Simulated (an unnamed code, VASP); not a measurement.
## As in VASP and in the unnamed code

The input INCAR:

```
PREC = Accurate
ENCUT = 520
EDIFF = 1E-6
ISMEAR = 0
SIGMA = 0.15
LREAL = False
LASPH = True
NELM = 60
ALGO = Normal
ISIF = 2
LWAVE = False
LCHARG = True
GGA = PS
LELF = True
LVHAR = True
NBANDS = 12
```

KPOINTS

```
regular mesh
0
Gamma
  18 18 18
```

POSCAR

```
As
1.0
    1.8233569738      1.0527156396      3.5380565500
   -1.8233569738      1.0527156396      3.5380565500
    0.0000000000     -2.1054312793      3.5380565500
As
2
Direct
    0.2275400000      0.2275400000      0.2275400000
    0.7724600000      0.7724600000      0.7724600000
```

Input for the unnamed code:

```yaml
crystal:
  lattice:
    - [1.8233569738, 1.0527156396, 3.53805655]
    - [-1.8233569738, 1.0527156396, 3.53805655]
    - [0.0, -2.1054312793, 3.53805655]
  atoms:
    - { symbol: As, position: [0.22754, 0.22754, 0.22754] }
    - { symbol: As, position: [0.77246, 0.77246, 0.77246] }
basis:
  ecutwfc: 420
kpoints:
  mp_grid: { grid: [18, 18, 18] }
hamiltonian:
  xc: pbesol
scf:
  occupations: { method: gaussian, width: 0.15 }
output:
  forces: true
  stress: true
  eigenvalues: true
```

Change from the starting cell: strain -0.030 along x and y, +0.015 along z, atoms carried along.

Alike in both runs: task single point; functional PBEsol; k mesh 18 × 18 × 18; occupations gaussian, width 0.15 eV; no spin polarisation.

```csv
,VASP,unnamed code
version,VASP 6.6.1,unnamed code
potentials or method,"VASP PAW PBE potentials, release 64 (As)","scalar-relativistic, plane waves, PAW"
plane-wave cutoff (eV),520,420
valence electrons in the cell,10,30
```

VASP gave:

| Quantity | Value |
| --- | --- |
| gap on the k mesh at the Fermi level (eV) | none |
| pressure (GPa) | 5.2 |
| traceless stress, the component that is largest in VASP (GPa) | -2.17 |
| rms of the force components (eV/Å) | 0.315 |

Problem. Estimate the unnamed code's values.

Solution. gap on the k mesh at the Fermi level (eV): none; pressure (GPa): 4.7; traceless stress, the component that is largest in VASP (GPa): -2.08; rms of the force components (eV/Å): 0.264.

VASP's potentials were made for PBE, not for PBEsol. Atom by atom the forces differ by 0.051 eV/Å (rms over components). A gap of «none» marks a metal or a gap that the smearing closes. VASP's potentials hold 10 valence electrons a cell and the unnamed code's 30, so a difference there can come from the potentials and not from the codes.

Time and hardware:

|  | VASP | unnamed code |
| --- | --- | --- |
| wall time | not given | 18 s |
| run on | 1 core | 1 thread |
| processor | Intel Xeon 6975P-C (Granite Rapids) | Arm Neoverse V2 |
| launch command | `mpirun -np 1 vasp_std > vasp.out` | `dft run input.yaml --threads 1 --pin off --max-ram 2560MiB --backend cpu --events-out ev --progress --plain --runs-dir out` |

Each time is that of a single run on a shared host, so it is rough. A run may also have computed things that aren't shown. The unnamed code was a development build. These times show the scale of the cost.
